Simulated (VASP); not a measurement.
# Ga2AsP (P4/nmm) in VASP: a series of runs

Ga2AsP is run at these levels: PBE; tasks: single point, relaxation of cell and atoms.

All numbers are computed with VASP 6.6.1; they aren't measurements. Logs are shortened: lines on timing, memory, paths and dates and some standing lists are left out, and cuts for length are marked.

## (1) The cell of the first run

Symmetry: P4/nmm, No. 129, tetragonal system. Conventional cell: a = 4.035 Å, b = 4.035 Å, c = 9.829 Å, α = 90.00°, β = 90.00°, γ = 90.00°. Within 3.4 Å of Ga (site symmetry -4m2) lie 4 As at 2.59 Å and 4 Ga at 2.85 Å. Within 3.6 Å of Ga (site symmetry 4mm) lie 4 P at 2.72 Å and 4 As at 3.20 Å. Within 3.6 Å of P (site symmetry -4m2) lie 4 Ga at 2.72 Å and 4 P at 2.85 Å. Within 3.4 Å of As (site symmetry 4mm) lie 8 Ga at 2.59 to 3.20 Å.

## (2) Single point, PBE

The input, INCAR:

```
SYSTEM = Ga2AsP
PREC = Accurate ; ENCUT = 520
EDIFF = 1E-6 ; ISMEAR = 0
SIGMA = 0.1 ; LREAL = .FALSE.
LASPH = .TRUE. ; NELM = 60
ALGO = Normal ; ISIF = 2
LWAVE = .FALSE. ; LCHARG = .FALSE.
GGA = PE ; NBANDS = 46
```

The input, KPOINTS:

```
regular mesh
0
G
  4 4 2
  0 0 0
```

The input, POSCAR:

```
Ga2AsP
1.0
    4.0347472551      0.0000000000      0.0000000000
    0.0000000000      4.0347472551      0.0000000000
    0.0000000000      0.0000000000      9.8291126809
Ga P As
4 2 2
Direct
    0.0000000000      0.0000000000      0.0000000000
    0.5000000000      0.5000000000      0.0000000000
    0.0000000000      0.5000000000      0.3136676054
    0.5000000000      0.0000000000      0.6863323946
    0.0000000000      0.0000000000      0.5000000000
    0.5000000000      0.5000000000      0.5000000000
    0.5000000000      0.0000000000      0.1655081896
    0.0000000000      0.5000000000      0.8344918104
```

Potentials or basis: VASP PAW PBE potentials, release 64 (Ga_d, P, As).

Launch:

```
> cat potpaw_PBE.64/Ga_d/POTCAR potpaw_PBE.64/P/POTCAR potpaw_PBE.64/As/POTCAR > POTCAR
> mpirun -np 1 vasp_std > vasp.out
```

OUTCAR:

```text
SYSTEM = Ga2AsP
   PREC = Accurate
   ENCUT = 520
   EDIFF = 1E-6
   ISMEAR = 0
   LREAL = .FALSE.
   LASPH = .TRUE.
   NELM = 60
   ISIF = 2
   GGA = PE

 ion  position               nearest neighbor table
   1  0.000  0.000  0.000-   7 2.59   8 2.59   8 2.59   7 2.59   2 2.85   2 2.85   2 2.85   2 2.85

   2  0.500  0.500  0.000-   7 2.59   8 2.59   7 2.59   8 2.59   1 2.85   1 2.85   1 2.85   1 2.85

   3  0.000  0.500  0.314-   5 2.72   6 2.72   5 2.72   6 2.72
   4  0.500  0.000  0.686-   5 2.72   6 2.72   6 2.72   5 2.72
   5  0.000  0.000  0.500-   3 2.72   4 2.72   3 2.72   4 2.72   6 2.85   6 2.85   6 2.85   6 2.85

   6  0.500  0.500  0.500-   3 2.72   4 2.72   4 2.72   3 2.72   5 2.85   5 2.85   5 2.85   5 2.85

   7  0.500  0.000  0.166-   1 2.59   2 2.59   2 2.59   1 2.59
   8  0.000  0.500  0.834-   1 2.59   2 2.59   1 2.59   2 2.59

  LATTYP: Found a simple tetragonal cell.
 ALAT       =     4.0347472551
 C/A-ratio  =     2.4361160835

  Lattice vectors:

 A1 = (   4.0347472551,   0.0000000000,   0.0000000000)
 A2 = (   0.0000000000,   4.0347472551,   0.0000000000)
 A3 = (   0.0000000000,   0.0000000000,   9.8291126809)

Analysis of symmetry for initial positions (statically):
=====================================================================
 Subroutine PRICEL returns:
 Original cell was already a primitive cell.

 Routine SETGRP: Setting up the symmetry group for a
 simple tetragonal supercell.

 Subroutine GETGRP returns: Found 16 space group operations
 (whereof  8 operations were pure point group operations)
 out of a pool of 16 trial point group operations.

The static configuration has the point symmetry D_2d.
 The point group associated with its full space group is D_4h.

Analysis of symmetry for dynamics (positions and initial velocities):
=====================================================================
 Subroutine PRICEL returns:
 Original cell was already a primitive cell.

 Routine SETGRP: Setting up the symmetry group for a
 simple tetragonal supercell.

 Subroutine GETGRP returns: Found 16 space group operations
 (whereof  8 operations were pure point group operations)
 out of a pool of 16 trial point group operations.

The dynamic configuration has the point symmetry D_2d.
 The point group associated with its full space group is D_4h.
[... 98 lines left out ...]
   EDIFF  = 0.1E-05   stopping-criterion for ELM
   LREAL  =      F    real-space projection
   EDIFFG = 0.1E-04   stopping-criterion for IOM
   NSW    =      0    number of steps for IOM
   IBRION =     -1    ionic relax: 0-MD 1-quasi-New 2-CG
   NFREE  =      0    steps in history (QN), initial steepest desc. (CG)
   ISIF   =      2    stress and relaxation
   ISYM   =      2    0-nonsym 1-usesym 2-fastsym
   POTIM  = 0.5000    time-step for ionic-motion
   TEBEG  =    0.0;   TEEND  =   0.0 temperature during run
   PSTRESS=    0.0 pullay stress
   NELECT =      72.0000    total number of electrons
   NUPDOWN=      -1.0000    fix difference up-down
   EMIN   =  10.00;   EMAX   =-10.00  energy-range for DOS
   EFERMI =   0.00;   METHOD = LEGACY
   ISMEAR =     0;   SIGMA  =   0.10  broadening in eV -4-tet -1-fermi 0-gaus
   EFERMI_NEDOS =   21; number of points for ismear=-14 and -15
   IALGO  =     38    algorithm
   IMIX   =      4    mixing-type and parameters
     AMIX     =   0.40;   BMIX     =  1.00
     AMIX_MAG =   1.60;   BMIX_MAG =  1.00
  volume/ion in A,a.u.               =      20.00       134.98
  Fermi-wavevector in a.u.,A,eV,Ry     =   1.254498  2.370658 21.412379  1.573765
  Thomas-Fermi vector in A             =   2.388300
   LORBIT       =      0    0 simple, 1 ext, 2 COOP (PROOUT), +10 PAW based schemes
   GGA     = PE    functional components
   LHFCALC =     F    Hartree Fock is set to
   AEXX    =    0.0000 exact exchange contribution
   IVDW    =     0    specifies the selected vdW correction
   LEPSILON=     F    determine dielectric tensor
   LRPA    =     F    only Hartree local field effects (RPA)
 non-spin polarized calculation
 Gauss-broadening in eV      SIGMA  =   0.10
  energy-cutoff  :      520.00
  volume of cell :      160.01
 maximum number of plane-waves:      4349
   NGX = 15   NGY = 15   NGZ = 37

 number of electron      72.0000024 magnetization

 Free energy of the ion-electron system (eV)
  ---------------------------------------------------
  ext. energy  EPLUGINS =         0.00000000
  ---------------------------------------------------
  free energy    TOTEN  =       -30.69530456 eV

  energy without entropy =      -30.68630845  energy(sigma->0) =      -30.69080651

 E-fermi :   5.0975     XC(G=0): -10.3507

 val. band max:        5.0301376568   @ k =   0.2500   0.2500   0.0000
 cond. band min:       5.1647481874   @ k =   0.2500   0.2500   0.5000
 fundamental gap:      0.1346105306
 Fermi energy:         5.0974996800

 k-point     1 :       0.0000    0.0000    0.0000
  band No.  band energies     occupation
      1     -10.0283      2.00000
      2     -10.0026      2.00000
      3      -9.8582      2.00000
      4      -9.8358      2.00000
      5      -9.8358      2.00000
      6      -9.6974      2.00000
[... 577 lines left out ...]
     45       9.5586      0.00000
     46       9.5586      0.00000

------------------------ aborting loop because EDIFF is reached ----------------------------------------

  FORCE on cell =-STRESS in cart. coord.  units (eV):
  Direction    XX          YY          ZZ          XY          YZ          ZX
  --------------------------------------------------------------------------------------
  -------------------------------------------------------------------------------------
  Total       -0.0409429     -0.0409429      0.3326363      0.0000000      0.0000000     -0.0000000
  in kB       -0.4099611     -0.4099611      3.3306827      0.0000000      0.0000000     -0.0000000
  external PRESSURE =       0.8369202 kB  Pullay stress =       0.0000000 kB

 VOLUME and BASIS-vectors are now :
 -----------------------------------------------------------------------------
  energy-cutoff  :      520.00
  volume of cell :      160.01
      direct lattice vectors                 reciprocal lattice vectors
     4.034747255  0.000000000  0.000000000     0.247846999  0.000000000  0.000000000
     0.000000000  4.034747255  0.000000000     0.000000000  0.247846999  0.000000000
     0.000000000  0.000000000  9.829112681     0.000000000  0.000000000  0.101738583

 POSITION                                       TOTAL-FORCE (eV/Angst)
 -----------------------------------------------------------------------------------
      0.00000      0.00000      0.00000        -0.000000      0.000000      0.000000
      2.01737      2.01737      0.00000        -0.000000     -0.000000      0.000000
      0.00000      2.01737      3.08307         0.000000     -0.000000     -0.002118
      2.01737      0.00000      6.74604        -0.000000      0.000000      0.002118
      0.00000      0.00000      4.91456        -0.000000      0.000000      0.000000
      2.01737      2.01737      4.91456        -0.000000     -0.000000      0.000000
      2.01737      0.00000      1.62680        -0.000000     -0.000000      0.022153
      0.00000      2.01737      8.20231        -0.000000      0.000000     -0.022153
 -----------------------------------------------------------------------------------
    total drift:                                0.000000      0.000000     -0.000000

  FREE ENERGIE OF THE ION-ELECTRON SYSTEM (eV)
  ---------------------------------------------------
  free  energy   TOTEN  =       -30.6953045581 eV

  energy  without entropy=      -30.6863084536  energy(sigma->0) =      -30.69080651
```

Run time: 62 s. Hardware: 1 thread of Intel Xeon 6975P-C (Granite Rapids), shared host; peak memory 0.29 GiB.

Results:

- Free energy: -30.6953 eV
- Pressure: 0.1 GPa
- Largest force: 0.022 eV/Å
- Band gap on the k mesh: zero (band 36 reaches 5.73 eV, above the bottom of band 37 at 4.85 eV)

Forces in eV/Å, atoms in the order of the input:
```
Ga   0.000  0.000  0.000
Ga   0.000  0.000  0.000
Ga   0.000  0.000 -0.002
Ga   0.000  0.000  0.002
P    0.000  0.000  0.000
P    0.000  0.000  0.000
As   0.000  0.000  0.022
As   0.000  0.000 -0.022
```

Caveat: the k points lie up to 0.39 Å⁻¹ apart.

## (3) Relaxation of cell and atoms, PBE

This run uses another cell than the first one, of 20.70 Å³/atom, 1.035 times its volume.

The input, INCAR:

```
SYSTEM = Ga2AsP
  ALGO = Normal
  EDIFF = 1E-6
  EDIFFG = -0.04
  ENCUT = 600
  GGA = PE
  IBRION = 2
  ISIF = 3
  ISMEAR = 0
  LASPH = .TRUE.
  LCHARG = .FALSE.
  LREAL = .FALSE.
  LWAVE = .FALSE.
  NELM = 100
  NSW = 90
  PREC = Accurate
  SIGMA = 0.1
```

The input, KPOINTS:

```
k-points
0
G
  4 4 2
  0 0 0
```

The input, POSCAR:

```
Ga2AsP
1.0
    4.0242656083      0.0000000000      0.0000000000
    0.0000000000      4.0242656083      0.0000000000
    0.0000000000      0.0000000000     10.2273067066
Ga P As
4 2 2
Direct
    0.0000000000      0.0000000000      0.0000000000
    0.5000000000      0.5000000000      0.0000000000
    0.0000000000      0.5000000000      0.3391400000
    0.5000000000      0.0000000000      0.6608600000
    0.0000000000      0.0000000000      0.5000000000
    0.5000000000      0.5000000000      0.5000000000
    0.5000000000      0.0000000000      0.2375700000
    0.0000000000      0.5000000000      0.7624300000
```

Potentials or basis: VASP PAW PBE potentials, release 64 (Ga_d, P, As).

Launch:

```
> cat potpaw_PBE.64/Ga_d/POTCAR potpaw_PBE.64/P/POTCAR potpaw_PBE.64/As/POTCAR > POTCAR
> mpirun -np 1 vasp_std > vasp.out
```

Wall time 15 min (1 thread of Intel Xeon 6975P-C (Granite Rapids), shared host); peak memory 0.35 GiB.

Results (log left out):

| Quantity | Value |
| --- | --- |
| Free energy | -30.6965 eV |
| Relaxed volume | 20.01 Å³/atom |
| Relaxed cell | a = 4.026 Å, b = 4.026 Å, c = 9.877 Å, α = 90.00°, β = 90.00°, γ = 90.00° |
| Space group after relaxing (to 0.05 Å) | P4/nmm (No. 129) |
| Energy gained by relaxing | 261.6 meV/atom |
| Ionic steps | 22 |
| Pressure after relaxing | 0.0 GPa |
| Largest force after relaxing | 0.030 eV/Å |
| Band gap on the k mesh | zero (band 36 reaches 5.76 eV, above the bottom of band 37 at 4.85 eV) |

Forces on the atoms (eV/Å):
```
Ga   0.000  0.000  0.000
Ga   0.000  0.000  0.000
Ga   0.000  0.000  0.010
Ga   0.000  0.000 -0.010
P    0.000  0.000  0.000
P    0.000  0.000  0.000
As   0.000  0.000 -0.030
As   0.000  0.000  0.030
```

Stress tensor (GPa, compression positive):
```
 0.04  0.00  0.00
 0.00  0.04  0.00
 0.00  0.00 -0.09
```

Step by step:
| step | energy change (eV) | largest force (eV/Å) | pressure (GPa) | volume (Å³) |
| --- | --- | --- | --- | --- |
| 1 | 0.0000 | 0.9401 | -3.26 | 165.63 |
| 2 | -0.3025 | 1.1343 | -0.74 | 155.73 |
| 3 | -0.4523 | 1.6033 | 6.13 | 138.72 |
| 4 | -0.4795 | 1.4514 | 3.40 | 143.76 |
| 5 | -0.6839 | 1.3414 | 3.41 | 142.50 |
| 6 | -1.1015 | 0.5604 | 4.54 | 138.68 |
| 7 | -1.1113 | 0.2466 | 5.26 | 137.52 |
| 8 | -1.2761 | 0.3157 | 1.20 | 145.18 |
| 9 | -1.2918 | 0.5591 | -0.79 | 150.32 |
| 10 | -1.2934 | 0.5052 | -0.53 | 149.29 |
| 11 | -1.3566 | 0.8445 | -0.42 | 150.16 |
| 12 | -1.6277 | 1.1818 | -0.95 | 152.66 |
| 13 | -1.8995 | 0.5604 | -1.76 | 157.13 |
| 14 | -1.9516 | 0.5129 | -0.27 | 154.89 |
| 15 | -1.9566 | 0.5052 | 0.53 | 153.81 |
| 16 | -1.9571 | 0.5110 | 0.35 | 154.07 |
| 17 | -1.9909 | 0.4296 | 0.44 | 154.43 |
| 18 | -2.0593 | 0.2026 | 0.86 | 155.49 |
| 19 | -2.0452 | 0.3442 | 2.23 | 157.41 |
| 20 | -2.0770 | 0.1729 | 1.42 | 156.40 |
| 21 | -2.0854 | 0.1642 | -0.86 | 162.72 |
| 22 | -2.0929 | 0.0298 | 0.00 | 160.09 |

Final structure:
```
Ga P As
1.0
     4.02594    0.00000    0.00000
     0.00000    4.02594    0.00000
     0.00000    0.00000    9.87725
Ga P As
4 2 2
Direct
  0.00000 0.00000 0.00000
  0.50000 0.50000 0.00000
  0.00000 0.50000 0.31389
  0.50000 0.00000 0.68611
  0.00000 0.00000 0.50000
  0.50000 0.50000 0.50000
  0.50000 0.00000 0.16578
  0.00000 0.50000 0.83422
```

Levels at points of the mesh, in eV from the Fermi level:
| k point | band 34 | band 35 | band 36 | band 37 | band 38 | band 39 |
| --- | --- | --- | --- | --- | --- | --- |
| (0.00, 0.00, 0.00) | -0.86 | -0.86 | -0.59 | 0.25 | 1.83 | 2.30 |
| (0.50, 0.00, 0.00) | -1.17 | -0.99 | -0.99 | 0.50 | 0.50 | 1.26 |
| (0.50, 0.50, 0.00) | -1.88 | -1.85 | -1.85 | 0.32 | 0.32 | 1.21 |
| (0.00, 0.00, 0.50) | -0.59 | -0.48 | -0.27 | 0.34 | 1.39 | 1.61 |
| (0.50, 0.00, 0.50) | -1.23 | -1.17 | -1.17 | -0.28 | -0.28 | 2.03 |
| (0.50, 0.50, 0.50) | -2.87 | -2.60 | -2.60 | 1.89 | 1.89 | 2.60 |

Caveat: the k points lie up to 0.39 Å⁻¹ apart in the final cell.
